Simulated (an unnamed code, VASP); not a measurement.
## PbF2: VASP beside the unnamed code

```xyz
3
Lattice="0.0000 3.0589 2.9699 3.0589 0.0000 2.9699 3.0589 3.0589 0.0000" Properties=species:S:1:pos:R:3 pbc="T T T"
Pb    0.0000    0.0000    0.0000
F     1.5295    1.5295    1.4849
F     4.5884    4.5884    4.4548
```

Change from the starting cell: strain +0.030 along x and y, +0.000 along z, atoms carried along.

Alike in both runs: task single point; functional PBE; dispersion D3(BJ); k mesh 8 × 8 × 8; occupations gaussian, width 0.05 eV; no spin polarisation.

|  | VASP | unnamed code |
| --- | --- | --- |
| version | VASP 6.6.1 | unnamed code |
| potentials or method | VASP PAW PBE potentials, release 64 (Pb_d, F) | scalar-relativistic, plane waves, PAW |
| plane-wave cutoff (eV) | 520 | 420 |
| valence electrons in the cell | 28 | 28 |

VASP gave:

* gap on the k mesh at the Fermi level (eV): 4.31
* least direct gap on the mesh (eV): 4.53
* pressure (GPa): -3.2
* traceless stress, the component that is largest in VASP (GPa): 1.06

Question: Which values does the unnamed code return?

Answer: gap on the k mesh at the Fermi level (eV): 4.31; least direct gap on the mesh (eV): 4.53; pressure (GPa): -3.0; traceless stress, the component that is largest in VASP (GPa): 1.05.

Spin-orbit coupling is off throughout.

Run times:

|  | VASP | unnamed code |
| --- | --- | --- |
| wall time | not given | 3.2 s |
| run on | 1 core | 1 thread |
| processor | Intel Xeon 6975P-C (Granite Rapids) | not recorded |
| launch command | `mpirun -np 1 vasp_std > vasp.out` | `dft run input.yaml --threads 1 --pin off --max-ram 1228MiB --backend cpu --events-out ev --progress --plain --runs-dir out` |

Each run was timed once on a host shared with other jobs, which can slow it. A run may also have computed things that aren't shown. The unnamed code was a development build. These times show the scale of the cost.
